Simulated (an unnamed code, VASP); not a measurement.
This is a calculation of Au for the unnamed code.

The input input.yaml:

```yaml
crystal:
  lattice:
    - [2.8805363263, 0.0, 0.0]
    - [-1.4402681631, 2.4946176351, 0.0]
    - [0.0, 0.0, 4.8472473353]
  atoms:
    - { symbol: Au, position: [0.6666666667, 0.3333333333, 0.25] }
    - { symbol: Au, position: [0.3333333333, 0.6666666667, 0.75] }
hamiltonian:
  xc: pbe0
  pseudopotentials: { kind: paw }
kpoints:
  mp_grid: { grid: [6, 6, 4] }
scf:
  occupations: { method: fermi_dirac, width: 0.05 }
output:
  forces: true
  stress: true
  eigenvalues: true
```

Potentials or basis: unnamed-code PAW.

Command:

```sh
$ dft run input.yaml --threads 2 --pin off --max-ram 5632MiB --backend cpu --events-out ev --progress --plain --runs-dir out
```

Problem. Set up the same calculation for VASP 6.6.1. Potentials there: VASP PAW PBE potentials, release 64 (Au).

Solution. As run (the cutoff follows the program's own potentials):

POSCAR

```
Au
1.0
    2.8805363263      0.0000000000      0.0000000000
   -1.4402681631      2.4946176351      0.0000000000
    0.0000000000      0.0000000000      4.8472473353
Au
2
Direct
    0.6666666667      0.3333333333      0.2500000000
    0.3333333333      0.6666666667      0.7500000000
```

The input INCAR.step1:

```
PREC     = Accurate       # precision mode
ENCUT    = 520            # plane-wave cutoff, eV
EDIFF    = 1E-5           # SCF threshold, eV
ISMEAR   = -1             # smearing method
SIGMA    = 0.05           # smearing width, eV
LREAL    = F              # projectors in reciprocal space
LASPH    = T              # aspherical terms in the spheres
NELM     = 60             # most SCF steps
ALGO     = Normal         # electronic algorithm
ISIF     = 2              # what is computed and relaxed
LWAVE    = T              # write WAVECAR
GGA      = PE             # functional
NBANDS   = 18             # bands
```

The input INCAR.step2:

```
PREC     = Accurate       # precision mode
ENCUT    = 520            # plane-wave cutoff, eV
EDIFF    = 1E-6           # SCF threshold, eV
ISMEAR   = -1             # smearing method
SIGMA    = 0.05           # smearing width, eV
LREAL    = F              # projectors in reciprocal space
LASPH    = T              # aspherical terms in the spheres
NELM     = 60             # most SCF steps
ALGO     = Normal         # electronic algorithm
ISIF     = 2              # what is computed and relaxed
LWAVE    = F              # write WAVECAR
LCHARG   = T              # write CHGCAR
GGA      = PE             # functional
LHFCALC  = T              # exact exchange
AEXX     = 0.25           # exact-exchange fraction
PRECFOCK = Normal       
LELF     = T              # ELF
LVHAR    = T            
ISTART   = 1            
NBANDS   = 18             # bands
```

The input KPOINTS:

```
Automatic mesh
0
Gamma
  6 6 4
```

Potentials or basis: VASP PAW PBE potentials, release 64 (Au).

The run is started by

```console
$ cat potpaw_PBE.64/Au/POTCAR > POTCAR
$ cp INCAR.step1 INCAR
$ mpirun -np 1 vasp_std > vasp.out
$ cp INCAR.step2 INCAR
$ mpirun -np 1 vasp_std > vasp.out
```

Both were run:

|  | VASP | unnamed code | unnamed code less VASP |
| --- | --- | --- | --- |
| gap on the k mesh at the Fermi level (eV) | none | none | - |
| pressure (GPa) | 3.5 | 3.7 | +0.13 |
| traceless stress, the component that is largest in VASP (GPa) | -5.92 | -5.88 | +0.038 |

A gap of «none» marks a metal or a gap that the smearing closes. With one functional, cell and mesh, what is left measures potentials, basis and numerics. VASP's potentials hold 22 valence electrons a cell and the unnamed code's 38, so a difference there can come from the potentials and not from the codes.

The k mesh is coarse, so the values compare programs but aren't converged. Neither program's run includes spin-orbit coupling.

Cost of the runs:

- unnamed code: 62 s of wall time on 2 threads of an Intel Xeon at 2.5 GHz (Skylake/Cascade Lake), started by `dft run input.yaml --threads 2 --pin off --max-ram 5632MiB --backend cpu --events-out ev --progress --plain --runs-dir out`.

Each time is that of a single run on a shared host, so it is rough. A run may also have computed things that aren't shown. The unnamed code was a development build. These times show the scale of the cost.
